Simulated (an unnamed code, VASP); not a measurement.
**One calculation of Si4Ru, two programs**

```
CELL_PARAMETERS angstrom
3.00720 0.00000 0.00000
0.00000 3.00720 0.00000
0.00000 0.00000 8.19200
ATOMIC_POSITIONS crystal
Si 0.50000 0.50000 0.84823
Si 0.50000 0.50000 0.15177
Si 0.00000 0.00000 0.32150
Si 0.00000 0.00000 0.67850
Ru 0.50000 0.50000 0.50000
```

Alike in both runs: task relaxation of cell and atoms; functional PBE; k mesh 12 × 12 × 6; occupations gaussian, width 0.1 eV; no spin polarisation.

```csv
,VASP,unnamed code
version,VASP 6.6.1,unnamed code
potentials or method,"VASP PAW PBE potentials, release 64 (Si, Ru_pv)","scalar-relativistic, plane waves, PAW"
plane-wave cutoff (eV),600,420
valence electrons in the cell,30,32
```

The unnamed code gave:

```
gap on the k mesh at the Fermi level, each at its own relaxed structure (eV)  : none
relaxed volume (Å³/atom)                                                      : 14.84
relaxed length of the cell vector where the two differ most in proportion (Å) : 8.165
```

Estimate VASP's values.

gap on the k mesh at the Fermi level, each at its own relaxed structure (eV): none; relaxed volume (Å³/atom): 14.83; relaxed length of the cell vector where the two differ most in proportion (Å): 8.175.

A gap of «none» marks a metal or a gap that the smearing closes. VASP's potentials hold 30 valence electrons a cell and the unnamed code's 32, so a difference there can come from the potentials and not from the codes.

Run times:

|  | VASP | unnamed code |
| --- | --- | --- |
| wall time | not given | 105 s |
| run on | 1 core | 1 thread |
| processor | AMD EPYC 9R45 (Zen 5) | Intel Xeon Platinum 8259CL (Skylake/Cascade Lake) |
| launch command | `mpirun -np 1 vasp_std > vasp.out` | `dft run input.yaml --threads 1 --pin off --max-ram 2560MiB --backend cpu --events-out ev --progress --plain --runs-dir out` |

Each run was timed once on a shared host, so it is rough. The unnamed code's time covers its whole relaxation, of 7 steps. The unnamed code was a development build.
